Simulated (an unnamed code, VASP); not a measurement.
One calculation of BiB2Sb, two programs

File POSCAR:

```
BiB2Sb
1.0
    3.7932038826      0.0000000000      0.0000000000
    0.0000000000      3.7932038826      0.0000000000
    0.0000000000      0.0000000000      5.3645596176
Sb B Bi
1 2 1
Direct
    0.0000000000      0.0000000000      0.0000000000
    0.0000000000      0.5000000000      0.7618180387
    0.5000000000      0.0000000000      0.2381819613
    0.5000000000      0.5000000000      0.5000000000
```

The input INCAR.step1:

```
PREC = Accurate
ENCUT = 520
EDIFF = 1E-5
ISMEAR = 0
SIGMA = 0.01
LREAL = False
LASPH = True
NELM = 100
ALGO = Normal
ISIF = 2
LWAVE = True
LCHARG = False
GGA = PE
NBANDS = 21
```

Contents of INCAR.step2:

```
PREC = Accurate
ENCUT = 520
EDIFF = 1E-7
ISMEAR = 0
SIGMA = 0.01
LREAL = False
LASPH = True
NELM = 100
ALGO = Normal
ISIF = 2
LWAVE = False
LCHARG = False
GGA = PE
LHFCALC = True
AEXX = 0.25
PRECFOCK = Normal
ISTART = 1
NBANDS = 21
```

The input KPOINTS:

```
Automatic mesh
0
Gamma
  4 4 4
```

Input for the unnamed code:

```yaml
crystal:
  lattice:
    - [3.7932038826, 0.0, 0.0]
    - [0.0, 3.7932038826, 0.0]
    - [0.0, 0.0, 5.3645596176]
  atoms:
    - { symbol: Sb, position: [0.0, 0.0, 0.0] }
    - { symbol: B, position: [0.0, 0.5, 0.7618180387] }
    - { symbol: Bi, position: [0.5, 0.5, 0.5] }
    - { symbol: B, position: [0.5, 0.0, 0.2381819613] }
kpoints:
  mp_grid: { grid: [4, 4, 4] }
  band_path:
    path:
      - [0.0, 0.0, 0.0]
      - [0.0, 0.5, 0.0]
      - [0.5, 0.5, 0.0]
      - [0.0, 0.0, 0.5]
      - [0.0, 0.5, 0.5]
      - [0.5, 0.5, 0.5]
      - [0.0, 0.0, 0.2]
      - [0.0, 0.0, 0.05]
    npoints: 1
hamiltonian:
  xc: pbe0
scf:
  occupations: { method: fixed }
  n_extra_bands: 5
output:
  forces: true
  stress: true
  eigenvalues: true
```

Alike in both runs: task single point; functional PBE0; k mesh 4 × 4 × 4; no spin polarisation.

|  | VASP | unnamed code |
| --- | --- | --- |
| version | VASP 6.6.1 | unnamed code |
| potentials or method | VASP PAW PBE potentials, release 64 (Sb, B, Bi_d) | plane waves, PAW |
| plane-wave cutoff (eV) | 520 | 420 |
| occupations | gaussian, width 0.01 eV | fixed |
| valence electrons in the cell | 26 | 36 |

```tsv
	VASP	unnamed code	unnamed code less VASP
gap on the k mesh at the Fermi level (eV)	1.84	1.81	-0.038
pressure (GPa)	-2.1	-1.7	+0.40
rms of the force components (eV/Å)	0.007	0.022	+0.0145
```

VASP's potentials hold 26 valence electrons a cell and the unnamed code's 36, so a difference there can come from the potentials and not from the codes. The unnamed code's warnings: stress exchange threshold loose, stress scf threshold loose.

Neither program's run includes spin-orbit coupling.
